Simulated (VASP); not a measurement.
# TiAl (P-6m2) in VASP: single point with PBEsol

Aim: the single point of TiAl with PBEsol.

Program: VASP 6.6.1. These are calculated values, not measurements. Logs are shortened: lines on timing, memory, paths and dates and some standing lists are left out, and cuts for length are marked.

## Step 1: The cell of the first run

It takes space group P-6m2 (No. 187, hexagonal). Conventional cell: a = 2.848 Å, b = 2.848 Å, c = 4.620 Å, α = 90.00°, β = 90.00°, γ = 120.00°. Ti (site symmetry -6m2) has 6 Al at 2.84 Å and 6 Ti at 2.85 Å within 3.7 Å. Within 3.7 Å of Al (site symmetry -6m2) lie 6 Ti at 2.84 Å and 6 Al at 2.85 Å.

## Step 2: Single point, PBEsol

The input, INCAR:

```
SYSTEM = TiAl
  ALGO = Normal
  EDIFF = 1E-6
  ENCUT = 500
  GGA = PS
  GGA_COMPAT = .FALSE.
  ISIF = 2
  ISMEAR = 0
  LASPH = .TRUE.
  LCHARG = .TRUE.
  LELF = .TRUE.
  LREAL = .FALSE.
  LVHAR = .TRUE.
  LWAVE = .FALSE.
  NBANDS = 14
  NELM = 120
  PREC = Accurate
  SIGMA = 0.1
```

The input, KPOINTS:

```
k-points
0
G
  18 18 10
  0 0 0
```

The input, POSCAR:

```
TiAl
1.0
    2.8478212040      0.0000000029      0.0000000000
   -1.4239106045      2.4662855066      0.0000000000
    0.0000000000      0.0000000000      4.6199445096
Ti Al
1 1
Direct
    0.0000000000      0.0000000000      0.0000000000
    0.3333333333      0.6666666667      0.5000000000
```

Potentials or basis: VASP PAW PBE potentials, release 64 (Ti_sv, Al).

Launch:

```console
cat potpaw_PBE.64/Ti_sv/POTCAR potpaw_PBE.64/Al/POTCAR > POTCAR
mpirun -np 1 vasp_std > vasp.out
```

OUTCAR:

```text
SYSTEM = TiAl
   EDIFF = 1E-6
   ENCUT = 500
   GGA = PS
   ISIF = 2
   ISMEAR = 0
   LASPH = .TRUE.
   LREAL = .FALSE.
   NELM = 120
   PREC = Accurate

 ion  position               nearest neighbor table
   1  0.000  0.000  0.000-   2 2.84   2 2.84   2 2.84   2 2.84   2 2.84   2 2.84
   2  0.333  0.667  0.500-   1 2.84   1 2.84   1 2.84   1 2.84   1 2.84   1 2.84

  LATTYP: Found a hexagonal cell.
 ALAT       =     2.8478212040
 C/A-ratio  =     1.6222733727

  Lattice vectors:

 A1 = (   2.8478212040,   0.0000000029,   0.0000000000)
 A2 = (  -1.4239106045,   2.4662855066,   0.0000000000)
 A3 = (   0.0000000000,   0.0000000000,   4.6199445096)

Analysis of symmetry for initial positions (statically):
=====================================================================
 Subroutine PRICEL returns:
 Original cell was already a primitive cell.

 Routine SETGRP: Setting up the symmetry group for a
 hexagonal supercell.

 Subroutine GETGRP returns: Found 12 space group operations
 (whereof 12 operations were pure point group operations)
 out of a pool of 24 trial point group operations.

The static configuration has the point symmetry D_3h.

Analysis of symmetry for dynamics (positions and initial velocities):
=====================================================================
 Subroutine PRICEL returns:
 Original cell was already a primitive cell.

 Routine SETGRP: Setting up the symmetry group for a
 hexagonal supercell.

 Subroutine GETGRP returns: Found 12 space group operations
 (whereof 12 operations were pure point group operations)
 out of a pool of 24 trial point group operations.

The dynamic configuration has the point symmetry D_3h.

 Subroutine INISYM returns: Found 12 space group operations
 (whereof 12 operations are pure point group operations),
 and found     1 'primitive' translations

----------------------------------------------------------------------------------------

                                     Primitive cell

  volume of cell :      32.4484

  direct lattice vectors                    reciprocal lattice vectors
     2.847821204  0.000000003  0.000000000     0.351145640  0.202734030  0.000000000
    -1.423910605  2.466285507  0.000000000    -0.000000000  0.405468060  0.000000000
     0.000000000  0.000000000  4.619944510     0.000000000  0.000000000  0.216452816

  length of vectors
     2.847821204  2.847821204  4.619944510     0.405468060  0.405468060  0.216452816

  position of ions in fractional coordinates (direct lattice)
     0.000000000  0.000000000  0.000000000
     0.333333333  0.666666667  0.500000000

[... 89 lines left out ...]
   EMIN   =  10.00;   EMAX   =-10.00  energy-range for DOS
   EFERMI =   0.00;   METHOD = LEGACY
   ISMEAR =     0;   SIGMA  =   0.10  broadening in eV -4-tet -1-fermi 0-gaus
   EFERMI_NEDOS =   21; number of points for ismear=-14 and -15
   IALGO  =     38    algorithm
   IMIX   =      4    mixing-type and parameters
     AMIX     =   0.40;   BMIX     =  1.00
     AMIX_MAG =   1.60;   BMIX_MAG =  1.00
  volume/ion in A,a.u.               =      16.22       109.49
  Fermi-wavevector in a.u.,A,eV,Ry     =   1.265827  2.392066 21.800855  1.602318
  Thomas-Fermi vector in A             =   2.399060
   LORBIT       =      0    0 simple, 1 ext, 2 COOP (PROOUT), +10 PAW based schemes
   GGA     = PS    functional components
   LHFCALC =     F    Hartree Fock is set to
   AEXX    =    0.0000 exact exchange contribution
   IVDW    =     0    specifies the selected vdW correction
   LEPSILON=     F    determine dielectric tensor
   LRPA    =     F    only Hartree local field effects (RPA)
 non-spin polarized calculation
 Gauss-broadening in eV      SIGMA  =   0.10
  energy-cutoff  :      500.00
  volume of cell :       32.45
 maximum number of plane-waves:       839
 NGX is ok and might be reduce to    24

 number of electron      15.0000005 magnetization

 Free energy of the ion-electron system (eV)
  ---------------------------------------------------
  ext. energy  EPLUGINS =         0.00000000
  ---------------------------------------------------
  free energy    TOTEN  =       -12.93950879 eV

  energy without entropy =      -12.92684091  energy(sigma->0) =      -12.93317485

 E-fermi :   8.0306     XC(G=0): -11.1449

 val. band max:        8.0286932086   @ k =   0.2222  -0.0000   0.4000
 cond. band min:       8.0307066456   @ k =   0.2778   0.1111   0.5000
 fundamental gap:      0.0020134370
 Fermi energy:         8.0306030518

 k-point     1 :       0.0000    0.0000    0.0000
  band No.  band energies     occupation
      1     -48.2004      2.00000
      2     -24.6290      2.00000
      3     -24.1800      2.00000
      4     -24.1800      2.00000
      5      -0.9968      2.00000
      6       5.7249      2.00000
      7       6.2471      2.00000
      8       9.3412      0.00000
      9       9.3412      0.00000
     10      10.8655      0.00000
     11      10.8655      0.00000
     12      12.1290      0.00000
     13      21.0573      0.00000
     14      21.0573      0.00000
[... 377 lines left out ...]
      1     -48.0952      2.00000
      2     -24.7629      2.00000
      3     -24.5258      2.00000
      4     -24.3647      2.00000
      5       3.7691      2.00000
      6       6.0615      2.00000
      7       6.5811      2.00000
      8       7.2438      2.00000
      9       9.6399      0.00000
     10      11.2124      0.00000
     11      12.2221      0.00000
     12      12.7818      0.00000
     13      13.6896      0.00000
     14      14.7064      0.00000

 [... further k-points ...]

------------------------ aborting loop because EDIFF is reached ----------------------------------------

  FORCE on cell =-STRESS in cart. coord.  units (eV):
  Direction    XX          YY          ZZ          XY          YZ          ZX
  --------------------------------------------------------------------------------------
  -------------------------------------------------------------------------------------
  Total       -0.0082196     -0.0082196      0.0114378     -0.0000000      0.0000000      0.0000000
  in kB       -0.4058504     -0.4058504      0.5647576     -0.0000000      0.0000000      0.0000000
  external PRESSURE =      -0.0823144 kB  Pullay stress =       0.0000000 kB

 VOLUME and BASIS-vectors are now :
 -----------------------------------------------------------------------------
  energy-cutoff  :      500.00
  volume of cell :       32.45
      direct lattice vectors                 reciprocal lattice vectors
     2.847821204  0.000000003  0.000000000     0.351145640  0.202734030  0.000000000
    -1.423910605  2.466285507  0.000000000    -0.000000000  0.405468060  0.000000000
     0.000000000  0.000000000  4.619944510     0.000000000  0.000000000  0.216452816

 POSITION                                       TOTAL-FORCE (eV/Angst)
 -----------------------------------------------------------------------------------
      0.00000      0.00000      0.00000         0.000000     -0.000000      0.000000
     -0.00000      1.64419      2.30997        -0.000000      0.000000      0.000000
 -----------------------------------------------------------------------------------
    total drift:                                0.000000     -0.000000      0.000000

  FREE ENERGIE OF THE ION-ELECTRON SYSTEM (eV)
  ---------------------------------------------------
  free  energy   TOTEN  =       -12.9395087922 eV

  energy  without entropy=      -12.9268409052  energy(sigma->0) =      -12.93317485
```

OSZICAR:

```text
N       E                     dE             d eps       ncg     rms          rms(c)
DAV:   1     0.976111299428E+02    0.97611E+02   -0.69620E+03  6228   0.106E+03
DAV:   2    -0.898581310992E+01   -0.10660E+03   -0.10253E+03  6480   0.295E+02
DAV:   3    -0.143904016001E+02   -0.54046E+01   -0.53083E+01  9344   0.647E+01
DAV:   4    -0.145399698350E+02   -0.14957E+00   -0.14938E+00  7066   0.963E+00
DAV:   5    -0.145450893974E+02   -0.51196E-02   -0.51191E-02  9232   0.167E+00    0.973E+00
DAV:   6    -0.132329715690E+02    0.13121E+01   -0.60589E+00  7058   0.306E+01    0.371E+00
DAV:   7    -0.129702806872E+02    0.26269E+00   -0.72895E-01  6846   0.979E+00    0.209E+00
DAV:   8    -0.129436222628E+02    0.26658E-01   -0.17056E-01  7104   0.466E+00    0.822E-01
DAV:   9    -0.129421430191E+02    0.14792E-02   -0.48773E-02  6818   0.317E+00    0.432E-01
DAV:  10    -0.129394455455E+02    0.26975E-02   -0.74943E-03  7030   0.111E+00    0.671E-02
DAV:  11    -0.129395243955E+02   -0.78850E-04   -0.79462E-04  8570   0.267E-01    0.610E-02
DAV:  12    -0.129395182089E+02    0.61865E-05   -0.32282E-05  6928   0.530E-02    0.394E-02
DAV:  13    -0.129395090918E+02    0.91171E-05   -0.17814E-05  7092   0.521E-02    0.137E-02
DAV:  14    -0.129395087922E+02    0.29961E-06   -0.14776E-06  5426   0.116E-02
   1 F= -.12939509E+02 E0= -.12933175E+02  d E =-.126679E-01
```

stdout:

```text
POSCAR found type information on POSCAR TiAl
 POSCAR found :  2 types and       2 ions
 scaLAPACK will be used
 -----------------------------------------------------------------------------
|                                                                             |
|                                                                             |
|     You enforced a specific xc type in the INCAR file but a different       |
|     I HOPE YOU KNOW WHAT YOU ARE DOING!                                     |
|                                                                             |
 -----------------------------------------------------------------------------

 LDA part: xc-table for (Slater+PW92), standard interpolation
 POSCAR, INCAR and KPOINTS ok, starting setup
 FFT: planning ... GRIDC
 FFT: planning ... GRID_SOFT
 FFT: planning ... GRID
 WAVECAR not read
 entering main loop
```

Run time: 64 s. Hardware: 1 thread of Intel Xeon (Emerald Rapids), shared host; peak memory 0.23 GiB.

Results:

```yaml
Free_energy: -12.9395 eV
Pressure: 0.0 GPa
Band_gap_on_the_k_mesh: zero (an odd number of electrons rules out a gap without spin polarisation)
```

Caveat: the PAW data sets were made with another functional, which shifts forces and pressure a little.
